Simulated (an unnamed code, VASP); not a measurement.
## PtSO: VASP beside the unnamed code

File INCAR:

```
ALGO = Normal
DIPOL = 0.5 0.5 0.309
EDIFF = 1E-6
ENCUT = 520
GGA = PE
IDIPOL = 3
ISIF = 2
ISMEAR = 0
LASPH = True
LCHARG = False
LDIPOL = True
LREAL = False
LWAVE = False
NBANDS = 18
NELM = 80
PREC = Accurate
SIGMA = 0.01
```

File KPOINTS:

```
k-points
0
Gamma
  6 6 1
```

POSCAR

```
PtSO
1.0
    3.3429149168      0.0000000000      0.0000000000
   -1.6714574584      2.8950492407      0.0000000000
    0.0000000000      0.0000000000     29.1078253048
Pt O S
1 1 1
Direct
    0.0000000000      0.0000000000      0.3119033094
    0.3333333333      0.6666666667      0.3450409456
    0.6666666667      0.3333333333      0.2706413587
```

Input for the unnamed code:

```yaml
crystal:
  lattice:
    - [3.3429149168, 0.0, 0.0]
    - [-1.6714574584, 2.8950492407, 0.0]
    - [0.0, 0.0, 29.1078253048]
  atoms:
    - { symbol: Pt, position: [0.0, 0.0, 0.3119033094] }
    - { symbol: O, position: [0.3333333333, 0.6666666667, 0.3450409456] }
    - { symbol: S, position: [0.6666666667, 0.3333333333, 0.2706413587] }
  periodic: [true, true, false]
kpoints:
  mp_grid: { grid: [6, 6, 1] }
hamiltonian:
  xc: pbe
scf:
  occupations: { method: fixed }
output:
  optics:
    e_range: [0, 13]
    de: 0.05
    sigma: 0.1
    bands: { spectra_wanted_up_to: 13 }
    scissors: 1.335
  write_density: true
  write_potential: true
  elf: true
  volumetric_format: npy
```

Alike in both runs: task single point; functional PBE; k mesh 6 × 6 × 1; no spin polarisation.

```csv
,VASP,unnamed code
version,VASP 6.6.1,unnamed code
potentials or method,"VASP PAW PBE potentials, release 64 (Pt, O, S)","plane waves, PAW"
plane-wave cutoff (eV),520,420
occupations,"gaussian, width 0.01 eV",fixed
valence electrons in the cell,22,30
```

VASP gave:

* gap on the k mesh at the Fermi level (eV): 1.29

Problem. Which values does the unnamed code return?

Solution. gap on the k mesh at the Fermi level (eV): 1.31.

VASP's potentials hold 22 valence electrons a cell and the unnamed code's 30, so a difference there can come from the potentials and not from the codes. The unnamed code's warnings: xc potential rough in thin density.

Spin-orbit coupling is off throughout.

Run times:

|  | VASP | unnamed code |
| --- | --- | --- |
| wall time | not given | 16 s |
| run on | 1 core | 2 threads |
| processor | Intel Xeon Platinum 8375C (Ice Lake) | AMD EPYC 7R13 (Zen 3) |
| launch command | `mpirun -np 1 vasp_std > vasp.out` | `dft run input.yaml --threads 2 --pin off --max-ram 20275MiB --backend cpu --events-out ev --progress --plain --runs-dir out` |

Each time is that of a single run on a host shared with other jobs, which can slow it. A time includes anything else that the run computed. The unnamed code was a development build. These times show the scale of the cost.
